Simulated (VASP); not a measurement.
Input of a VASP 6.6.1 run:

INCAR

```
SYSTEM = CsH
ALGO = Normal
EDIFF = 1E-6
ENCUT = 500
GGA = PE
GGA_COMPAT = .False.
ISIF = 2
ISMEAR = 0
LASPH = .True.
LCHARG = .False.
LREAL = .False.
LWAVE = .False.
NBANDS = 12
NELM = 120
PREC = Accurate
SIGMA = 0.01
```

Contents of KPOINTS:

```
k-points
0
Gamma
  6 6 6
  0 0 0
```

Contents of POSCAR:

```
CsH
1.0
    0.0000000000      3.4598674546      3.4598674546
    3.4598674546      0.0000000000      3.4598674546
    3.4598674546      3.4598674546      0.0000000000
Cs H
1 1
Direct
    0.0000000000      0.0000000000      0.0000000000
    0.2500000000      0.2500000000      0.2500000000
```

Potentials or basis: VASP PAW PBE potentials, release 64 (Cs_sv, H).

Run with:

```sh
$ cat potpaw_PBE.64/Cs_sv/POTCAR potpaw_PBE.64/H/POTCAR > POTCAR
$ mpirun -np 1 vasp_std > vasp.out
```

Question: Estimate the band gap on the k mesh.

Answer: 2.86 eV, indirect (least direct gap 2.90 eV).

Question: Predict the pressure.

Answer: 0.2 GPa.

Caveat: spin-orbit coupling is left out, which moves the levels of the heavy elements. A k mesh can miss the band edges.

Cost: the PBE single point behind this (2 atoms in its input) took 33 s of wall time on one MPI rank of Intel Xeon 8259CL. The host was shared with other jobs.
